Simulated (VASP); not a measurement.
# AlNi (CsCl type) (Pm-3m) in VASP: a series of runs

Runs on AlNi (CsCl type). Level: PBE. Tasks: single point.

Program: VASP 6.6.1. These are calculated values, not measurements. Logs are shortened: lines on timing, memory, paths and dates and some standing lists are left out, and cuts for length are marked.

### 1 The cell of the first run

The structure is cubic, space group Pm-3m (No. 221). Conventional cell: a = 2.894 Å, b = 2.894 Å, c = 2.894 Å, α = 90.00°, β = 90.00°, γ = 90.00°. Ni (site symmetry m-3m) has 8 Al at 2.51 Å and 6 Ni at 2.89 Å within 3.3 Å. Within 3.3 Å of Al (site symmetry m-3m) lie 8 Ni at 2.51 Å and 6 Al at 2.89 Å.

### 2 Single point, PBE

Contents of INCAR:

```
PREC     = Accurate       # precision mode
ENCUT    = 520            # plane-wave cutoff, eV
EDIFF    = 1E-7           # SCF threshold, eV
ISMEAR   = -1             # smearing method
SIGMA    = 0.1            # smearing width, eV
LREAL    = F              # projectors in reciprocal space
LASPH    = T              # aspherical terms in the spheres
NELM     = 60             # most SCF steps
ALGO     = Normal         # electronic algorithm
ISIF     = 2              # what is computed and relaxed
LWAVE    = F              # write WAVECAR
LCHARG   = F              # write CHGCAR
GGA      = PE             # functional
NBANDS   = 21             # bands
```

Contents of KPOINTS:

```
regular mesh
0
Gamma
  13 9 9
```

Contents of POSCAR:

```
AlNi
1.0
    0.0000000000      0.0000000000      2.8935740661
    2.8935740661     -2.8935740661      0.0000000000
    2.8935740661      2.8935740661      0.0000000000
Ni Al
2 2
Direct
    0.0000000000      0.0000000000      0.0000000000
    0.0000000000      0.5000000000      0.5000000000
    0.5000000000      0.5000000000      0.0000000000
    0.5000000000      0.0000000000      0.5000000000
```

Potentials or basis: VASP PAW PBE potentials, release 64 (Ni, Al).

Started as:

```bash
$ cat potpaw_PBE.64/Ni/POTCAR potpaw_PBE.64/Al/POTCAR > POTCAR
$ mpirun -np 1 vasp_std > vasp.out
```

OUTCAR:

```text
PREC = Accurate
   ENCUT = 520
   EDIFF = 1E-7
   ISMEAR = -1
   LREAL = F
   LASPH = T
   NELM = 60
   ISIF = 2
   GGA = PE

 ion  position               nearest neighbor table
   1  0.000  0.000  0.000-   3 2.51   4 2.51   4 2.51   3 2.51   3 2.51   4 2.51   4 2.51   3 2.51
                             2 2.89   2 2.89   2 2.89   2 2.89
   2  0.000  0.500  0.500-   3 2.51   4 2.51   3 2.51   4 2.51   3 2.51   4 2.51   3 2.51   4 2.51
                             1 2.89   1 2.89   1 2.89   1 2.89
   3  0.500  0.500  0.000-   1 2.51   2 2.51   2 2.51   1 2.51   1 2.51   2 2.51   2 2.51   1 2.51
                             4 2.89   4 2.89   4 2.89   4 2.89
   4  0.500  0.000  0.500-   1 2.51   2 2.51   1 2.51   2 2.51   1 2.51   2 2.51   1 2.51   2 2.51
                             3 2.89   3 2.89   3 2.89   3 2.89

  LATTYP: Found a simple tetragonal cell.
 ALAT       =     4.0921316880
 C/A-ratio  =     0.7071067812

  Lattice vectors:

 A1 = (   2.8935740661,  -2.8935740661,   0.0000000000)
 A2 = (   2.8935740661,   2.8935740661,   0.0000000000)
 A3 = (   0.0000000000,   0.0000000000,   2.8935740661)

Analysis of symmetry for initial positions (statically):
=====================================================================
 Subroutine PRICEL returns following result:

  LATTYP: Found a simple cubic cell.
 ALAT       =     2.8935740661

  Lattice vectors:

 A1 = (   0.0000000000,   0.0000000000,   2.8935740661)
 A2 = (   0.0000000000,  -2.8935740661,   0.0000000000)
 A3 = (   2.8935740661,   0.0000000000,   0.0000000000)

   2 primitive cells build up your supercell.

 Routine SETGRP: Setting up the symmetry group for a
 simple tetragonal supercell.

 Subroutine GETGRP returns: Found 16 space group operations
 (whereof 16 operations were pure point group operations)
 out of a pool of 16 trial point group operations.

The static configuration has the point symmetry D_4h.

Analysis of symmetry for dynamics (positions and initial velocities):
=====================================================================
 Subroutine PRICEL returns following result:

  LATTYP: Found a simple cubic cell.
 ALAT       =     2.8935740661

  Lattice vectors:

 A1 = (   0.0000000000,   0.0000000000,   2.8935740661)
 A2 = (   0.0000000000,  -2.8935740661,   0.0000000000)
 A3 = (   2.8935740661,   0.0000000000,   0.0000000000)

   2 primitive cells build up your supercell.
[... 105 lines left out ...]
   LASPH  =      T    aspherical Exc in radial PAW
   ENCUT  =  520.0 eV  38.22 Ry    6.18 a.u.   5.38  7.61  7.61*2*pi/ulx,y,z
   NELM   =     60;   NELMIN=  2; NELMDL= -5     # of ELM steps
   EDIFF  = 0.1E-06   stopping-criterion for ELM
   LREAL  =      F    real-space projection
   EDIFFG = 0.1E-05   stopping-criterion for IOM
   NSW    =      0    number of steps for IOM
   IBRION =     -1    ionic relax: 0-MD 1-quasi-New 2-CG
   NFREE  =      0    steps in history (QN), initial steepest desc. (CG)
   ISIF   =      2    stress and relaxation
   ISYM   =      2    0-nonsym 1-usesym 2-fastsym
   POTIM  = 0.5000    time-step for ionic-motion
   TEBEG  =    0.0;   TEEND  =   0.0 temperature during run
   PSTRESS=    0.0 pullay stress
   NELECT =      26.0000    total number of electrons
   NUPDOWN=      -1.0000    fix difference up-down
   EMIN   =  10.00;   EMAX   =-10.00  energy-range for DOS
   EFERMI =   0.00;   METHOD = LEGACY
   ISMEAR =    -1;   SIGMA  =   0.10  broadening in eV -4-tet -1-fermi 0-gaus
   EFERMI_NEDOS =   21; number of points for ismear=-14 and -15
   IALGO  =     38    algorithm
   IMIX   =      4    mixing-type and parameters
     AMIX     =   0.40;   BMIX     =  1.00
     AMIX_MAG =   1.60;   BMIX_MAG =  1.00
  volume/ion in A,a.u.               =      12.11        81.75
  Fermi-wavevector in a.u.,A,eV,Ry     =   1.330316  2.513932 24.078768  1.769740
  Thomas-Fermi vector in A             =   2.459412
   LORBIT       =      0    0 simple, 1 ext, 2 COOP (PROOUT), +10 PAW based schemes
   GGA     = PE    functional components
   LHFCALC =     F    Hartree Fock is set to
   AEXX    =    0.0000 exact exchange contribution
   IVDW    =     0    specifies the selected vdW correction
   LEPSILON=     F    determine dielectric tensor
   LRPA    =     F    only Hartree local field effects (RPA)
 non-spin polarized calculation
  energy-cutoff  :      520.00
  volume of cell :       48.45
 maximum number of plane-waves:      1326
 NGX is ok and might be reduce to    24

 number of electron      26.0000032 magnetization

 Free energy of the ion-electron system (eV)
  ---------------------------------------------------
  ext. energy  EPLUGINS =         0.00000000
  ---------------------------------------------------
  free energy    TOTEN  =       -21.10445150 eV

  energy without entropy =      -21.04754489  energy(sigma->0) =      -21.07599819

 E-fermi :   9.8530     XC(G=0): -11.9859

 val. band max:        9.8424093794   @ k =   0.0769   0.4444   0.2222
 cond. band min:       9.8595229358   @ k =   0.1538   0.3333   0.3333
 fundamental gap:      0.0171135564
 Fermi energy:         9.8529919770

 k-point     1 :       0.0000    0.0000    0.0000
  band No.  band energies     occupation
      1      -1.1882      2.00000
      2       4.6064      2.00000
      3       6.5445      2.00000
      4       6.6851      2.00000
      5       6.6862      2.00000
      6       7.0058      2.00000
[... 565 lines left out ...]
     20      21.3882      0.00000
     21      21.8795      0.00000

 [... further k-points ...]

------------------------ aborting loop because EDIFF is reached ----------------------------------------

  FORCE on cell =-STRESS in cart. coord.  units (eV):
  Direction    XX          YY          ZZ          XY          YZ          ZX
  --------------------------------------------------------------------------------------
  -------------------------------------------------------------------------------------
  Total        0.0021545      0.0021545     -0.0398996      0.0000000     -0.0000000      0.0000000
  in kB        0.0712405      0.0712405     -1.3193037      0.0000000     -0.0000000      0.0000000
  external PRESSURE =      -0.3922742 kB  Pullay stress =       0.0000000 kB

 VOLUME and BASIS-vectors are now :
 -----------------------------------------------------------------------------
  energy-cutoff  :      520.00
  volume of cell :       48.45
      direct lattice vectors                 reciprocal lattice vectors
     0.000000000  0.000000000  2.893574066     0.000000000  0.000000000  0.345593366
     2.893574066 -2.893574066  0.000000000     0.172796683 -0.172796683  0.000000000
     2.893574066  2.893574066  0.000000000     0.172796683  0.172796683  0.000000000

 POSITION                                       TOTAL-FORCE (eV/Angst)
 -----------------------------------------------------------------------------------
      0.00000      0.00000      0.00000         0.000000      0.000000      0.000000
      2.89357      0.00000      0.00000         0.000000     -0.000000     -0.000000
      1.44679     -1.44679      1.44679        -0.000000     -0.000000      0.000000
      1.44679      1.44679      1.44679         0.000000      0.000000      0.000000
 -----------------------------------------------------------------------------------
    total drift:                                0.000000      0.000000     -0.000000

  FREE ENERGIE OF THE ION-ELECTRON SYSTEM (eV)
  ---------------------------------------------------
  free  energy   TOTEN  =       -21.1044514952 eV

  energy  without entropy=      -21.0475448932  energy(sigma->0) =      -21.07599819
```

OSZICAR:

```text
N       E                     dE             d eps       ncg     rms          rms(c)
DAV:   1     0.128146276584E+03    0.12815E+03   -0.11352E+04  4426   0.140E+03
DAV:   2    -0.176139654004E+02   -0.14576E+03   -0.13848E+03  4460   0.268E+02
DAV:   3    -0.238421425206E+02   -0.62282E+01   -0.60952E+01  5297   0.692E+01
DAV:   4    -0.239617294565E+02   -0.11959E+00   -0.11948E+00  5116   0.852E+00
DAV:   5    -0.239662524919E+02   -0.45230E-02   -0.45227E-02  5355   0.172E+00    0.168E+01
DAV:   6    -0.278224437494E+02   -0.38562E+01   -0.46886E+01  4953   0.126E+02    0.227E+01
DAV:   7    -0.211476117922E+02    0.66748E+01   -0.16749E+01  4968   0.772E+01    0.166E+00
DAV:   8    -0.211344391237E+02    0.13173E-01   -0.81886E-01  6131   0.942E+00    0.148E+00
DAV:   9    -0.211055085196E+02    0.28931E-01   -0.69990E-02  5512   0.415E+00    0.317E-01
DAV:  10    -0.211044485356E+02    0.10600E-02   -0.35211E-03  6706   0.891E-01    0.107E-01
DAV:  11    -0.211044565644E+02   -0.80288E-05   -0.13292E-04  5265   0.984E-02    0.448E-02
DAV:  12    -0.211044522857E+02    0.42787E-05   -0.96377E-06  6049   0.491E-02    0.673E-03
DAV:  13    -0.211044515130E+02    0.77273E-06   -0.50689E-07  5494   0.543E-03    0.297E-03
DAV:  14    -0.211044514952E+02    0.17822E-07   -0.27224E-08  2890   0.225E-03
   1 F= -.21104451E+02 E0= -.21075998E+02  d E =-.569066E-01
```

stdout:

```text
POSCAR found type information on POSCAR NiAl
 POSCAR found :  2 types and       4 ions
 scaLAPACK will be used
 LDA part: xc-table for (Slater+PW92), standard interpolation
 POSCAR, INCAR and KPOINTS ok, starting setup
 FFT: planning ... GRIDC
 FFT: planning ... GRID_SOFT
 FFT: planning ... GRID
 WAVECAR not read
 entering main loop
```

Wall time 42 s (1 thread of Intel Xeon Platinum 8488C (Sapphire Rapids), shared host); peak memory 0.22 GiB.

What came out:

```yaml
Free_energy: -21.1045 eV
Pressure: 0.0 GPa
Band_gap_on_the_k_mesh: zero (bands 13 and 14 overlap by 2.80 eV)
```

Spin polarisation is off, so any magnetic state and its effect on volume and gap are missing.

### 3 Single point, PBE

Contents of INCAR:

```
SYSTEM = AlNi
PREC = Accurate ; ENCUT = 520
EDIFF = 1E-6 ; ISMEAR = -1
SIGMA = 0.1 ; LREAL = .False.
LASPH = .True. ; NELM = 100
ALGO = Normal ; ISIF = 2
LWAVE = .False. ; LCHARG = .False.
GGA = PE ; NBANDS = 21
```

Contents of KPOINTS:

```
regular mesh
0
Gamma
  13 9 9
  0 0 0
```

POSCAR is that of step 2.

Potentials or basis: VASP PAW PBE potentials, release 64 (Ni, Al).

Started as:

```bash
$ cat potpaw_PBE.64/Ni/POTCAR potpaw_PBE.64/Al/POTCAR > POTCAR
$ mpirun -np 1 vasp_std > vasp.out
```

Run time: 39 s. Hardware: 1 thread of Intel Xeon Platinum 8488C (Sapphire Rapids), shared host; peak memory 0.22 GiB.

The run converged. Its results:

```
Free energy            : -21.1045 eV
Pressure               : 0.0 GPa
Band gap on the k mesh : zero (bands 13 and 14 overlap by 2.80 eV)
```

Levels at points of the mesh, in eV from the Fermi level:
```tsv
k point	band 10	band 11	band 12	band 13	band 14	band 15	band 16	band 17
(0.00, 0.00, 0.00)	-1.52	-1.52	-1.52	-1.00	1.46	2.40	5.45	5.45
```

Spin polarisation is off, so any magnetic state and its effect on volume and gap are missing.
